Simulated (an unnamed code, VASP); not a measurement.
**BaF2 in VASP and in the unnamed code**

```xyz
3
Lattice="0.0000 3.0661 3.0661 3.0661 0.0000 3.0661 3.0661 3.0661 0.0000" Properties=species:S:1:pos:R:3 pbc="T T T"
Ba    0.0000    0.0000    0.0000
F     1.5330    1.5330    1.5330
F     4.5991    4.5991    4.5991
```

Alike in both runs: task single point; functional r2SCAN; k mesh 6 × 6 × 6; occupations gaussian, width 0.02 eV; no spin polarisation.

|  | VASP | unnamed code |
| --- | --- | --- |
| version | VASP 6.6.1 | unnamed code |
| potentials or method | VASP PAW PBE potentials, release 64 (Ba_sv, F_h) | scalar-relativistic, plane waves, PAW |
| plane-wave cutoff (eV) | 1490 | 500 |
| valence electrons in the cell | 24 | 24 |

```csv
,VASP,unnamed code,unnamed code less VASP
gap on the k mesh at the Fermi level (eV),7.50,7.57,+0.078
least direct gap on the mesh (eV),7.58,7.67,+0.089
pressure (GPa),3.3,2.0,-1.31
```

VASP's potentials were made for PBE, not for r2SCAN.

Spin-orbit coupling is off throughout.

Cost of the runs:

|  | VASP | unnamed code |
| --- | --- | --- |
| wall time | not given | 1.9 s |
| run on | 1 core | 2 threads |
| processor | AMD EPYC 7R43 (Zen 3) | Arm Neoverse V1 |
| launch command | `mpirun -np 1 vasp_std > vasp.out` | `dft run input.yaml --threads 2 --pin off --max-ram 5120MiB --backend cpu --events-out ev --progress --plain --runs-dir out` |

Each time is that of a single run on a host shared with other jobs, which can slow it. A run may also have computed things that aren't shown. The unnamed code was a development build. These times show the scale of the cost.
